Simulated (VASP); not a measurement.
RaSe, 2 atoms in the cell. Symmetry: Fm-3m, No. 225, cubic system. The conventional cell has a = 7.205 Å, b = 7.205 Å, c = 7.205 Å, α = 90.00°, β = 90.00°, γ = 90.00°. Ra (site symmetry m-3m) has 6 Se at 3.60 Å within 4.7 Å. Within 4.7 Å of Se (site symmetry m-3m) lie 6 Ra at 3.60 Å. 

```yaml
Program: VASP 6.6.1
Task: single point
Functional: PBE
Potentials_or_basis: VASP PAW PBE potentials, release 64 (Ra_sv, Se)
Cutoff: 500 eV
k_mesh: 4 × 4 × 4
Occupations: gaussian, width 0.1 eV
Spin: no spin polarisation
Dipole_correction: no
Further_INCAR_settings: ALGO = Normal; EDIFF = 1e-06; NBANDS = 15
```

Potentials or basis: VASP PAW PBE potentials, release 64 (Ra_sv, Se).

Command:

```console
$ cat potpaw_PBE.64/Ra_sv/POTCAR potpaw_PBE.64/Se/POTCAR > POTCAR
$ mpirun -np 1 vasp_std > vasp.out
```

Hardware: 1 thread of Intel(R) Xeon(R) Platinum 8559C (Emerald Rapids), with other jobs on the host.

Q: How long does it take, and how much memory?

A: Wall time 15 s on 1 thread of Intel(R) Xeon(R) Platinum 8559C (Emerald Rapids), with other jobs on the host, peak memory 0.24 GiB. Counts: scf iterations 13, k points 8.
